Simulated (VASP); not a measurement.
# Si6HCl in VASP: single point with PBE

Aim: the single point of Si6HCl with PBE.

Program: VASP 6.6.1. These are calculated values, not measurements. Logs are shortened: lines on timing, memory, paths and dates and some standing lists are left out, and cuts for length are marked.

### 1 The cell of the first run

The cell holds a slab with vacuum, 8 atoms: a = 3.868 Å, b = 3.868 Å, c = 25.656 Å, α = 90.00°, β = 90.00°, γ = 120.00°.

### 2 Single point, PBE

INCAR reads:

```
SYSTEM = Si6HCl
  PREC = Accurate
  ENCUT = 400
  EDIFF = 1E-6
  ISMEAR = 0
  SIGMA = 0.03
  LREAL = .False.
  LASPH = .True.
  NELM = 120
  ALGO = Normal
  ISIF = 2
  LWAVE = .False.
  LCHARG = .False.
  LDIPOL = .True.
  IDIPOL = 3
  DIPOL = 0.5 0.5 0.492
  GGA = PE
  NBANDS = 26
  GGA_COMPAT = .False.
  NELMDL = -8
```

KPOINTS reads:

```
regular mesh
0
Gamma
  10 10 1
  0 0 0
```

POSCAR reads:

```
Si6HCl
1.0
    3.8678033835      0.0000000000      0.0000000000
   -1.9339016918      3.3496159870      0.0000000000
    0.0000000000      0.0000000000     25.6556085300
Si H Cl
6 1 1
Direct
    0.0000000000      0.0000000000      0.6268650459
    0.3333333333      0.6666666667      0.5967866921
    0.3333333333      0.6666666667      0.5044387605
    0.6666666667      0.3333333333      0.4736255385
    0.6666666667      0.3333333333      0.3815739600
    0.0000000000      0.0000000000      0.3508004900
    0.0000000000      0.0000000000      0.2923337400
    0.0000000000      0.0000000000      0.7077767333
```

Potentials or basis: VASP PAW PBE potentials, release 64 (Si, H, Cl).

Launch:

```sh
cat potpaw_PBE.64/Si/POTCAR potpaw_PBE.64/H/POTCAR potpaw_PBE.64/Cl/POTCAR > POTCAR
mpirun -np 1 vasp_std > vasp.out
```

OUTCAR:

```text
SYSTEM = Si6HCl
   PREC = Accurate
   ENCUT = 400
   EDIFF = 1E-6
   ISMEAR = 0
   LREAL = .False.
   LASPH = .True.
   NELM = 120
   ISIF = 2
   GGA = PE
   NELMDL = -8

 ion  position               nearest neighbor table
   1  0.000  0.000  0.627-   8 2.08   2 2.36   2 2.36   2 2.36
   2  0.333  0.667  0.597-   1 2.36   1 2.36   1 2.36   3 2.37
   3  0.333  0.667  0.504-   4 2.37   4 2.37   4 2.37   2 2.37
   4  0.667  0.333  0.474-   5 2.36   3 2.37   3 2.37   3 2.37
   5  0.667  0.333  0.382-   4 2.36   6 2.37   6 2.37   6 2.37
   6  0.000  0.000  0.351-   7 1.50   5 2.37   5 2.37   5 2.37
   7  0.000  0.000  0.292-   6 1.50
   8  0.000  0.000  0.708-   1 2.08

  LATTYP: Found a hexagonal cell.
 ALAT       =     3.8678033835
 C/A-ratio  =     6.6331211766

  Lattice vectors:

 A1 = (   3.8678033835,   0.0000000000,   0.0000000000)
 A2 = (  -1.9339016918,   3.3496159870,   0.0000000000)
 A3 = (   0.0000000000,   0.0000000000,  25.6556085300)

Analysis of symmetry for initial positions (statically):
=====================================================================
 Subroutine PRICEL returns:
 Original cell was already a primitive cell.

 Routine SETGRP: Setting up the symmetry group for a
 hexagonal supercell.

 Subroutine GETGRP returns: Found  6 space group operations
 (whereof  6 operations were pure point group operations)
 out of a pool of 24 trial point group operations.

The static configuration has the point symmetry C_3v.

Analysis of symmetry for dynamics (positions and initial velocities):
=====================================================================
 Subroutine PRICEL returns:
 Original cell was already a primitive cell.

 Routine SETGRP: Setting up the symmetry group for a
 hexagonal supercell.

 Subroutine GETGRP returns: Found  6 space group operations
 (whereof  6 operations were pure point group operations)
 out of a pool of 24 trial point group operations.

The dynamic configuration has the point symmetry C_3v.

 Subroutine INISYM returns: Found  6 space group operations
 (whereof  6 operations are pure point group operations),
 and found     1 'primitive' translations

----------------------------------------------------------------------------------------

                                     Primitive cell

  volume of cell :     332.3852

  direct lattice vectors                    reciprocal lattice vectors
     3.867803384  0.000000000  0.000000000     0.258544683  0.149270842  0.000000000
    -1.933901692  3.349615987  0.000000000     0.000000000  0.298541685  0.000000000
     0.000000000  0.000000000 25.655608530     0.000000000  0.000000000  0.038977832

  length of vectors
     3.867803384  3.867803384 25.655608530     0.298541685  0.298541685  0.038977832

  position of ions in fractional coordinates (direct lattice)
     0.000000000  0.000000000  0.626865046
     0.333333333  0.666666667  0.596786692
     0.333333333  0.666666667  0.504438761
     0.666666667  0.333333333  0.473625539
     0.666666667  0.333333333  0.381573960
     0.000000000  0.000000000  0.350800490
     0.000000000  0.000000000  0.292333740
     0.000000000  0.000000000  0.707776733

  ion indices of the primitive-cell ions
   primitive index   ion index
                 1           1
                 2           2
                 3           3
                 4           4
                 5           5
                 6           6
                 7           7
                 8           8

----------------------------------------------------------------------------------------

 KPOINTS: regular mesh

Automatic generation of k-mesh.
 Grid dimensions read from file:
 generate k-points for:   10   10    1

 Generating k-lattice:

  Cartesian coordinates                     Fractional coordinates (reciprocal lattice)
     0.025854468  0.014927084  0.000000000     0.100000000 -0.000000000  0.000000000
     0.000000000  0.029854168  0.000000000     0.000000000  0.100000000  0.000000000
     0.000000000  0.000000000  0.038977832     0.000000000  0.000000000  1.000000000

  Length of vectors
     0.029854168  0.029854168  0.038977832

  Shift w.r.t. Gamma in fractional coordinates (k-lattice)
     0.000000000  0.000000000  0.000000000

 Subroutine IBZKPT returns following result:
 ===========================================

 Found     14 irreducible k-points:

 Following reciprocal coordinates:
            Coordinates               Weight
  0.000000  0.000000  0.000000      1.000000
  0.100000 -0.000000  0.000000      6.000000
  0.200000 -0.000000  0.000000      6.000000
  0.300000 -0.000000  0.000000      6.000000
  0.400000  0.000000  0.000000      6.000000
  0.500000  0.000000  0.000000      3.000000
  0.100000  0.100000  0.000000      6.000000
  0.200000  0.100000  0.000000     12.000000
  0.300000  0.100000  0.000000     12.000000
  0.400000  0.100000  0.000000     12.000000
  0.200000  0.200000  0.000000      6.000000
  0.300000  0.200000  0.000000     12.000000
  0.400000  0.200000  0.000000      6.000000
  0.300000  0.300000  0.000000      6.000000
   k-points           NKPTS =     14   k-points in BZ     NKDIM =     14   number of bands    NBANDS=     26
   number of dos      NEDOS =    301   number of ions     NIONS =      8
   total plane-waves  NPLWV = 131712
   dimension x,y,z NGX =    28 NGY =   28 NGZ =  168
   dimension x,y,z NGXF=    56 NGYF=   56 NGZF=  336
   ions per type =               6   1   1
   NGX,Y,Z   is equivalent  to a cutoff of  12.03, 12.03, 10.89 a.u.
   NGXF,Y,Z  is equivalent  to a cutoff of  24.07, 24.07, 21.77 a.u.
 SYSTEM =  Si6HCl
   PREC   = accura    normal or accurate (medium, high low for compatibility)
   ISTART =      0    job   : 0-new  1-cont  2-samecut
   ICHARG =      2    charge: 1-file 2-atom 10-const
   ISPIN  =      1    spin polarized calculation?
   LNONCOLLINEAR =      F non collinear calculations
   LSORBIT =      F    spin-orbit coupling
   LASPH  =      T    aspherical Exc in radial PAW
   ENCUT  =  400.0 eV  29.40 Ry    5.42 a.u.   6.31  6.31 41.84*2*pi/ulx,y,z
   NELM   =    120;   NELMIN=  2; NELMDL= -8     # of ELM steps
   EDIFF  = 0.1E-05   stopping-criterion for ELM
   LREAL  =      F    real-space projection
   EDIFFG = 0.1E-04   stopping-criterion for IOM
   NSW    =      0    number of steps for IOM
   IBRION =     -1    ionic relax: 0-MD 1-quasi-New 2-CG
   NFREE  =      0    steps in history (QN), initial steepest desc. (CG)
   ISIF   =      2    stress and relaxation
   ISYM   =      2    0-nonsym 1-usesym 2-fastsym
   POTIM  = 0.5000    time-step for ionic-motion
   TEBEG  =    0.0;   TEEND  =   0.0 temperature during run
   PSTRESS=    0.0 pullay stress
   NELECT =      32.0000    total number of electrons
   NUPDOWN=      -1.0000    fix difference up-down
   EMIN   =  10.00;   EMAX   =-10.00  energy-range for DOS
   EFERMI =   0.00;   METHOD = LEGACY
   ISMEAR =     0;   SIGMA  =   0.03  broadening in eV -4-tet -1-fermi 0-gaus
   EFERMI_NEDOS =   21; number of points for ismear=-14 and -15
   IALGO  =     38    algorithm
   IMIX   =      4    mixing-type and parameters
     AMIX     =   0.40;   BMIX     =  1.00
     AMIX_MAG =   1.60;   BMIX_MAG =  1.00
  volume/ion in A,a.u.               =      41.55       280.38
  Fermi-wavevector in a.u.,A,eV,Ry     =   0.750316  1.417892  7.659729  0.562974
  Thomas-Fermi vector in A             =   1.847039
   LORBIT       =      0    0 simple, 1 ext, 2 COOP (PROOUT), +10 PAW based schemes
   GGA     = PE    functional components
   LHFCALC =     F    Hartree Fock is set to
   AEXX    =    0.0000 exact exchange contribution
   IVDW    =     0    specifies the selected vdW correction
   LEPSILON=     F    determine dielectric tensor
   LRPA    =     F    only Hartree local field effects (RPA)
 non-spin polarized calculation
 Gauss-broadening in eV      SIGMA  =   0.03
  energy-cutoff  :      400.00
  volume of cell :      332.39
 maximum number of plane-waves:      6057
 NGX is ok and might be reduce to    28
   NGX = 13   NGY = 13   NGZ = 83

 dipolmoment           0.000000      0.000000     -0.003373 electrons x Angstroem

 number of electron      32.0000000 magnetization

 dipolmoment           0.000000      0.000000      0.076739 electrons x Angstroem

 Free energy of the ion-electron system (eV)
  ---------------------------------------------------
  ext. energy  EPLUGINS =         0.00000000
  ---------------------------------------------------
  free energy    TOTEN  =       -39.04771009 eV

  energy without entropy =      -39.04771009  energy(sigma->0) =      -39.04771009

 E-fermi :  -0.5193     XC(G=0):  -4.6573

 val. band max:       -0.6785383709   @ k =   0.0000   0.0000   0.0000
 cond. band min:       0.3612734033   @ k =   0.5000   0.0000   0.0000
 fundamental gap:      1.0398117742
 Fermi energy:        -0.5193444194

 k-point     1 :       0.0000    0.0000    0.0000
  band No.  band energies     occupation
      1     -16.3353      2.00000
      2     -12.1599      2.00000
      3     -11.4248      2.00000
      4     -10.5585      2.00000
      5      -7.1623      2.00000
      6      -6.1253      2.00000
[... 18 lines left out ...]
     25       2.8969      0.00000
     26       2.8969      0.00000

 k-point     2 :       0.1000   -0.0000    0.0000
  band No.  band energies     occupation
      1     -16.3144      2.00000
      2     -12.0473      2.00000
      3     -11.3161      2.00000
      4     -10.4505      2.00000
      5      -7.1234      2.00000
      6      -6.1069      2.00000
[... 18 lines left out ...]
     25       3.2315      0.00000
     26       3.4793      0.00000

 k-point     3 :       0.2000   -0.0000    0.0000
  band No.  band energies     occupation
      1     -16.2589      2.00000
      2     -11.7139      2.00000
      3     -10.9955      2.00000
      4     -10.1324      2.00000
      5      -7.0642      2.00000
      6      -6.1095      2.00000
[... 18 lines left out ...]
     25       4.1054      0.00000
     26       4.2629      0.00000

 k-point     4 :       0.3000   -0.0000    0.0000
  band No.  band energies     occupation
      1     -16.1890      2.00000
      2     -11.1767      2.00000
      3     -10.4849      2.00000
      4      -9.6314      2.00000
      5      -7.2215      2.00000
      6      -6.3942      2.00000
[... 18 lines left out ...]
     25       5.0675      0.00000
     26       5.1084      0.00000
[... 206 lines left out ...]
      1     -16.1092      2.00000
      2     -10.1898      2.00000
      3      -9.5910      2.00000
      4      -8.8018      2.00000
      5      -7.9398      2.00000
      6      -7.1591      2.00000
[... 18 lines left out ...]
     25       4.7957      0.00000
     26       5.0457      0.00000

 k-point    13 :       0.4000    0.2000    0.0000
  band No.  band energies     occupation
      1     -16.0911      2.00000
      2      -9.6798      2.00000
      3      -9.2992      2.00000
      4      -8.6589      2.00000
      5      -8.2154      2.00000
      6      -7.3228      2.00000
[... 18 lines left out ...]
     25       4.7463      0.00000
     26       5.8431      0.00000

 k-point    14 :       0.3000    0.3000    0.0000
  band No.  band energies     occupation
      1     -16.0844      2.00000
      2      -9.5341      2.00000
      3      -9.1470      2.00000
      4      -8.5502      2.00000
      5      -8.3332      2.00000
      6      -7.3985      2.00000
[... 18 lines left out ...]
     25       5.2595      0.00000
     26       5.3251      0.00000

------------------------ aborting loop because EDIFF is reached ----------------------------------------

 vacuum level on the upper side and lower side of the slab       (xc-potential included)         0.376        -0.653

  FORCE on cell =-STRESS in cart. coord.  units (eV):
  Direction    XX          YY          ZZ          XY          YZ          ZX
  --------------------------------------------------------------------------------------
  -------------------------------------------------------------------------------------
  Total        0.2235745      0.2235745     -0.3079736     -0.0000000      0.0000000      0.0000000
  in kB        1.0776832      1.0776832     -1.4845073     -0.0000000      0.0000000      0.0000000
  external PRESSURE =       0.2236197 kB  Pullay stress =       0.0000000 kB

 VOLUME and BASIS-vectors are now :
 -----------------------------------------------------------------------------
  energy-cutoff  :      400.00
  volume of cell :      332.39
      direct lattice vectors                 reciprocal lattice vectors
     3.867803384  0.000000000  0.000000000     0.258544683  0.149270842  0.000000000
    -1.933901692  3.349615987  0.000000000     0.000000000  0.298541685  0.000000000
     0.000000000  0.000000000 25.655608530     0.000000000  0.000000000  0.038977832

 POSITION                                       TOTAL-FORCE (eV/Angst)
 -----------------------------------------------------------------------------------
      0.00000      0.00000     16.08260         0.000000     -0.000000      0.036351
     -0.00000      2.23308     15.31093         0.000000      0.000000      0.000361
     -0.00000      2.23308     12.94168         0.000000      0.000000     -0.003617
      1.93390      1.11654     12.15115         0.000000      0.000000      0.000374
      1.93390      1.11654      9.78951        -0.000000      0.000000     -0.214977
      0.00000      0.00000      9.00000        -0.000000      0.000000      0.278838
      0.00000      0.00000      7.50000        -0.000000      0.000000     -0.055550
      0.00000      0.00000     18.15844        -0.000000      0.000000     -0.041780
 -----------------------------------------------------------------------------------
    total drift:                                0.000000     -0.000000     -0.000199

  FREE ENERGIE OF THE ION-ELECTRON SYSTEM (eV)
  ---------------------------------------------------
  free  energy   TOTEN  =       -39.0477100909 eV

  energy  without entropy=      -39.0477100909  energy(sigma->0) =      -39.04771009

 vacuum level on the upper side and lower side of the slab         4.990         3.947
```

Wall time 3.6 min (1 thread of Intel Xeon 8481C, shared host); peak memory 0.38 GiB.

Results:

| Item | Value |
| --- | --- |
| Free energy | -39.0477 eV |
| Largest force | 0.279 eV/Å |
| Band gap on the k mesh | 1.04 eV (least direct gap 1.61 eV) |

Forces on the atoms (eV/Å):
```
Si   0.000  0.000  0.036
Si   0.000  0.000  0.000
Si   0.000  0.000 -0.004
Si   0.000  0.000  0.000
Si   0.000  0.000 -0.215
Si   0.000  0.000  0.279
H    0.000  0.000 -0.056
Cl   0.000  0.000 -0.042
```
